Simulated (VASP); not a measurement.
# InGaP2 (P-4m2) in VASP: settings compared, part 2 of 2

VASP 6.6.1. Earlier steps stand in the parts before.

### Step 4. Single point, PBE

The input, INCAR:

```
SYSTEM = InGaP2
ALGO = Normal
EDIFF = 1E-6
ENCUT = 500
GGA = PE
GGA_COMPAT = .FALSE.
ISIF = 2
ISMEAR = 0
LASPH = .TRUE.
LCHARG = .FALSE.
LREAL = .FALSE.
LWAVE = .FALSE.
NBANDS = 26
NELM = 120
PREC = Accurate
SIGMA = 0.01
```

The input, KPOINTS:

```
k-points
0
G
  4 4 2
  0 0 0
```

The input, POSCAR:

```
InGaP2
1.0
    4.0043302172      0.0000000000      0.0000000000
    0.0000000000      4.0043302172      0.0000000000
    0.0000000000      0.0000000000      5.7125965217
Ga P In
1 2 1
Direct
    0.0000000000      0.0000000000      0.0000000000
    0.0000000000      0.5000000000      0.2286480192
    0.5000000000      0.0000000000      0.7713519808
    0.5000000000      0.5000000000      0.5000000000
```

Potentials or basis: VASP PAW PBE potentials, release 64 (Ga_d, P, In_d).

Launch:

```sh
cat potpaw_PBE.64/Ga_d/POTCAR potpaw_PBE.64/P/POTCAR potpaw_PBE.64/In_d/POTCAR > POTCAR
mpirun -np 1 vasp_std > vasp.out
```

OUTCAR:

```text
SYSTEM = InGaP2
   EDIFF = 1E-6
   ENCUT = 500
   GGA = PE
   ISIF = 2
   ISMEAR = 0
   LASPH = .TRUE.
   LREAL = .FALSE.
   NELM = 120
   PREC = Accurate

 ion  position               nearest neighbor table
   1  0.000  0.000  0.000-   2 2.39   3 2.39   2 2.39   3 2.39
   2  0.000  0.500  0.229-   1 2.39   1 2.39   4 2.53   4 2.53
   3  0.500  0.000  0.771-   1 2.39   1 2.39   4 2.53   4 2.53
   4  0.500  0.500  0.500-   2 2.53   3 2.53   3 2.53   2 2.53

  LATTYP: Found a simple tetragonal cell.
 ALAT       =     4.0043302172
 C/A-ratio  =     1.4266047533

  Lattice vectors:

 A1 = (   4.0043302172,   0.0000000000,   0.0000000000)
 A2 = (   0.0000000000,   4.0043302172,   0.0000000000)
 A3 = (   0.0000000000,   0.0000000000,   5.7125965217)

Analysis of symmetry for initial positions (statically):
=====================================================================
 Subroutine PRICEL returns:
 Original cell was already a primitive cell.

 Routine SETGRP: Setting up the symmetry group for a
 simple tetragonal supercell.

 Subroutine GETGRP returns: Found  8 space group operations
 (whereof  8 operations were pure point group operations)
 out of a pool of 16 trial point group operations.

The static configuration has the point symmetry D_2d.

Analysis of symmetry for dynamics (positions and initial velocities):
=====================================================================
 Subroutine PRICEL returns:
 Original cell was already a primitive cell.

 Routine SETGRP: Setting up the symmetry group for a
 simple tetragonal supercell.

 Subroutine GETGRP returns: Found  8 space group operations
 (whereof  8 operations were pure point group operations)
 out of a pool of 16 trial point group operations.

The dynamic configuration has the point symmetry D_2d.

 Subroutine INISYM returns: Found  8 space group operations
 (whereof  8 operations are pure point group operations),
 and found     1 'primitive' translations

----------------------------------------------------------------------------------------

                                     Primitive cell

  volume of cell :      91.5995

  direct lattice vectors                    reciprocal lattice vectors
     4.004330217  0.000000000  0.000000000     0.249729654  0.000000000  0.000000000
     0.000000000  4.004330217  0.000000000     0.000000000  0.249729654  0.000000000
     0.000000000  0.000000000  5.712596522     0.000000000  0.000000000  0.175051747

  length of vectors
     4.004330217  4.004330217  5.712596522     0.249729654  0.249729654  0.175051747

  position of ions in fractional coordinates (direct lattice)
     0.000000000  0.000000000  0.000000000
     0.000000000  0.500000000  0.228648019
     0.500000000  0.000000000  0.771351981
     0.500000000  0.500000000  0.500000000

  ion indices of the primitive-cell ions
   primitive index   ion index
                 1           1
                 2           2
[... 22 lines left out ...]
     0.000000000  0.000000000  0.000000000

 Subroutine IBZKPT returns following result:
 ===========================================

 Found     12 irreducible k-points:

 Following reciprocal coordinates:
            Coordinates               Weight
  0.000000  0.000000  0.000000      1.000000
  0.250000  0.000000  0.000000      4.000000
  0.500000  0.000000  0.000000      2.000000
  0.250000  0.250000  0.000000      4.000000
  0.500000  0.250000  0.000000      4.000000
  0.500000  0.500000  0.000000      1.000000
  0.000000  0.000000  0.500000      1.000000
  0.250000  0.000000  0.500000      4.000000
  0.500000  0.000000  0.500000      2.000000
  0.250000  0.250000  0.500000      4.000000
  0.500000  0.250000  0.500000      4.000000
  0.500000  0.500000  0.500000      1.000000
   k-points           NKPTS =     12   k-points in BZ     NKDIM =     12   number of bands    NBANDS=     26
   number of dos      NEDOS =    301   number of ions     NIONS =      4
   total plane-waves  NPLWV =  37800
   dimension x,y,z NGX =    30 NGY =   30 NGZ =   42
   dimension x,y,z NGXF=    60 NGYF=   60 NGZF=   84
   ions per type =               1   2   1
   NGX,Y,Z   is equivalent  to a cutoff of  12.45, 12.45, 12.22 a.u.
   NGXF,Y,Z  is equivalent  to a cutoff of  24.91, 24.91, 24.45 a.u.
 SYSTEM =  InGaP2
   PREC   = accura    normal or accurate (medium, high low for compatibility)
   ISTART =      0    job   : 0-new  1-cont  2-samecut
   ICHARG =      2    charge: 1-file 2-atom 10-const
   ISPIN  =      1    spin polarized calculation?
   LNONCOLLINEAR =      F non collinear calculations
   LSORBIT =      F    spin-orbit coupling
   LASPH  =      T    aspherical Exc in radial PAW
   ENCUT  =  500.0 eV  36.75 Ry    6.06 a.u.   7.30  7.30 10.42*2*pi/ulx,y,z
   NELM   =    120;   NELMIN=  2; NELMDL= -5     # of ELM steps
   EDIFF  = 0.1E-05   stopping-criterion for ELM
   LREAL  =      F    real-space projection
   EDIFFG = 0.1E-04   stopping-criterion for IOM
   NSW    =      0    number of steps for IOM
   IBRION =     -1    ionic relax: 0-MD 1-quasi-New 2-CG
   NFREE  =      0    steps in history (QN), initial steepest desc. (CG)
   ISIF   =      2    stress and relaxation
   ISYM   =      2    0-nonsym 1-usesym 2-fastsym
   POTIM  = 0.5000    time-step for ionic-motion
   TEBEG  =    0.0;   TEEND  =   0.0 temperature during run
   PSTRESS=    0.0 pullay stress
   NELECT =      36.0000    total number of electrons
   NUPDOWN=      -1.0000    fix difference up-down
   EMIN   =  10.00;   EMAX   =-10.00  energy-range for DOS
   EFERMI =   0.00;   METHOD = LEGACY
   ISMEAR =     0;   SIGMA  =   0.01  broadening in eV -4-tet -1-fermi 0-gaus
   EFERMI_NEDOS =   21; number of points for ismear=-14 and -15
   IALGO  =     38    algorithm
   IMIX   =      4    mixing-type and parameters
     AMIX     =   0.40;   BMIX     =  1.00
     AMIX_MAG =   1.60;   BMIX_MAG =  1.00
  volume/ion in A,a.u.               =      22.90       154.54
  Fermi-wavevector in a.u.,A,eV,Ry     =   1.199162  2.266088 19.565038  1.437990
  Thomas-Fermi vector in A             =   2.335032
   LORBIT       =      0    0 simple, 1 ext, 2 COOP (PROOUT), +10 PAW based schemes
   GGA     = PE    functional components
   LHFCALC =     F    Hartree Fock is set to
   AEXX    =    0.0000 exact exchange contribution
   IVDW    =     0    specifies the selected vdW correction
   LEPSILON=     F    determine dielectric tensor
   LRPA    =     F    only Hartree local field effects (RPA)
 non-spin polarized calculation
 Gauss-broadening in eV      SIGMA  =   0.01
  energy-cutoff  :      500.00
  volume of cell :       91.60
 maximum number of plane-waves:      2357
 NGX is ok and might be reduce to    30
   NGX = 15   NGY = 15   NGZ = 21

 number of electron      36.0000000 magnetization

 Free energy of the ion-electron system (eV)
  ---------------------------------------------------
  ext. energy  EPLUGINS =         0.00000000
  ---------------------------------------------------
  free energy    TOTEN  =       -17.32462014 eV

  energy without entropy =      -17.32462014  energy(sigma->0) =      -17.32462014

 E-fermi :   5.0572     XC(G=0):  -9.4948

 val. band max:        4.9392587910   @ k =   0.0000   0.0000   0.0000
 cond. band min:       5.8520749455   @ k =   0.0000   0.0000   0.0000
 fundamental gap:      0.9128161545
 Fermi energy:         5.0572334774

 k-point     1 :       0.0000    0.0000    0.0000
  band No.  band energies     occupation
      1      -9.7722      2.00000
      2      -9.6991      2.00000
      3      -9.6991      2.00000
      4      -9.6608      2.00000
      5      -9.6098      2.00000
      6      -9.3898      2.00000
[... 337 lines left out ...]
     25      10.9680      0.00000
     26      11.0630      0.00000

------------------------ aborting loop because EDIFF is reached ----------------------------------------

  FORCE on cell =-STRESS in cart. coord.  units (eV):
  Direction    XX          YY          ZZ          XY          YZ          ZX
  --------------------------------------------------------------------------------------
  -------------------------------------------------------------------------------------
  Total        1.2965348      1.2965348      0.8417363      0.0000000      0.0000000      0.0000000
  in kB       22.6778280     22.6778280     14.7228978      0.0000000      0.0000000      0.0000000
  external PRESSURE =      20.0261846 kB  Pullay stress =       0.0000000 kB

 VOLUME and BASIS-vectors are now :
 -----------------------------------------------------------------------------
  energy-cutoff  :      500.00
  volume of cell :       91.60
      direct lattice vectors                 reciprocal lattice vectors
     4.004330217  0.000000000  0.000000000     0.249729654  0.000000000  0.000000000
     0.000000000  4.004330217  0.000000000     0.000000000  0.249729654  0.000000000
     0.000000000  0.000000000  5.712596522     0.000000000  0.000000000  0.175051747

 POSITION                                       TOTAL-FORCE (eV/Angst)
 -----------------------------------------------------------------------------------
      0.00000      0.00000      0.00000        -0.000000     -0.000000      0.000000
      0.00000      2.00217      1.30617         0.000000     -0.000000     -0.015704
      2.00217      0.00000      4.40642         0.000000     -0.000000      0.015704
      2.00217      2.00217      2.85630         0.000000      0.000000      0.000000
 -----------------------------------------------------------------------------------
    total drift:                                0.000000      0.000000      0.000000

  FREE ENERGIE OF THE ION-ELECTRON SYSTEM (eV)
  ---------------------------------------------------
  free  energy   TOTEN  =       -17.3246201388 eV

  energy  without entropy=      -17.3246201388  energy(sigma->0) =      -17.32462014
```

It took 19 s on 1 thread of Intel Xeon 8481C, shared host; peak memory 0.19 GiB.

What came out:

```yaml
Free_energy: -17.3246 eV
Pressure: 2.0 GPa
Largest_force: 0.016 eV/Å
Band_gap_on_the_k_mesh: 0.91 eV
```

Forces in eV/Å, atoms in the order of the input:
```
Ga   0.000  0.000  0.000
P    0.000  0.000 -0.016
P    0.000  0.000  0.016
In   0.000  0.000  0.000
```

Levels at points of the mesh, in eV from the valence-band top:
```tsv
k point	band 16	band 17	band 18	band 19	band 20	band 21
(0.00, 0.00, 0.00)	-0.19	0.00	0.00	0.91	1.75	2.07
(0.50, 0.00, 0.00)	-2.99	-1.48	-0.82	2.44	3.59	4.89
(0.50, 0.50, 0.00)	-2.52	-2.52	-2.32	1.65	1.65	1.80
(0.00, 0.00, 0.50)	-1.93	-1.20	-1.20	2.11	2.17	3.29
(0.50, 0.00, 0.50)	-1.11	-1.08	-0.72	1.18	1.69	4.32
(0.50, 0.50, 0.50)	-3.21	-3.16	-3.16	4.41	4.42	4.42
```

Caveat: the k points lie up to 0.55 Å⁻¹ apart; spin-orbit coupling is left out, which moves the levels of the heavy elements. A k mesh can miss the band edges.

### Step 5. Overview

```tsv
level	k mesh	gap on the mesh (eV)	pressure (GPa)	largest force (eV/Å)
PBE	6 × 6 × 4	0.92	2.0	0.01
PBEsol	2 × 2 × 2	0.78	0.8	0.32
PBE	4 × 4 × 2	0.91	2.0	0.02
```

Alike in all rows: task single point; potentials or basis VASP PAW PBE potentials, release 64 (Ga_d, P, In_d); no spin polarisation; cell as given; cutoff (eV) 500; smearing gaussian 0.01 eV.

Caveats: some runs use coarse meshes; spin-orbit coupling is left out, which moves the levels of the heavy elements; semilocal functionals underestimate gaps, and a narrow one can read as zero (at least some runs); the PAW data sets were made with another functional, which shifts forces and pressure a little (at least some runs).

Absolute energies hang on the potentials; compare differences alone.
